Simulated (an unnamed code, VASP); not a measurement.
Two plane-wave programs on SrTiO3

```
Sr Ti O
1.0
     3.93641    0.00000    0.00000
     0.00000    3.93641    0.00000
     0.00000    0.00000    3.93641
Sr Ti O
1 1 3
Direct
  0.04865 0.00000 0.00000
  0.44470 0.50000 0.50000
  0.97479 0.50000 0.50000
  0.46213 0.00000 0.50000
  0.46213 0.50000 0.00000
```

Change from the starting cell: mode 1 frozen in at -0.019 Å and mode 7 at +0.230 Å (largest displacements).

Alike in both runs: task single point; functional PBE; k mesh 8 × 8 × 8; occupations gaussian, width 0.05 eV; no spin polarisation.

```csv
,VASP,unnamed code
version,VASP 6.6.1,unnamed code
potentials or method,"VASP PAW PBE potentials, release 64 (Sr_sv, Ti_sv, O)","scalar-relativistic, plane waves, PAW"
plane-wave cutoff (eV),520,520
valence electrons in the cell,40,40
```

```csv
,VASP,unnamed code,unnamed code less VASP
gap on the k mesh at the Fermi level (eV),1.82,1.85,+0.033
least direct gap on the mesh (eV),2.24,2.26,+0.018
pressure (GPa),4.7,4.0,-0.70
"traceless stress, the component that is largest in VASP (GPa)",0.54,0.52,-0.026
rms of the force components (eV/Å),0.487,0.462,-0.0248
```

Atom by atom the forces differ by 0.029 eV/Å (rms over components). The functional is the same, so the differences come from potentials, cutoffs and numerics.

Run times:

- unnamed code: 15 s of wall time on 2 threads of an Arm Neoverse N1, started by `dft run input.yaml --threads 2 --pin off --max-ram 4096MiB --backend cpu --events-out ev --progress --plain --runs-dir out`.

Each time is that of a single run on a host shared with other jobs, which can slow it. A run may also have computed things that aren't shown. The unnamed code was a development build.
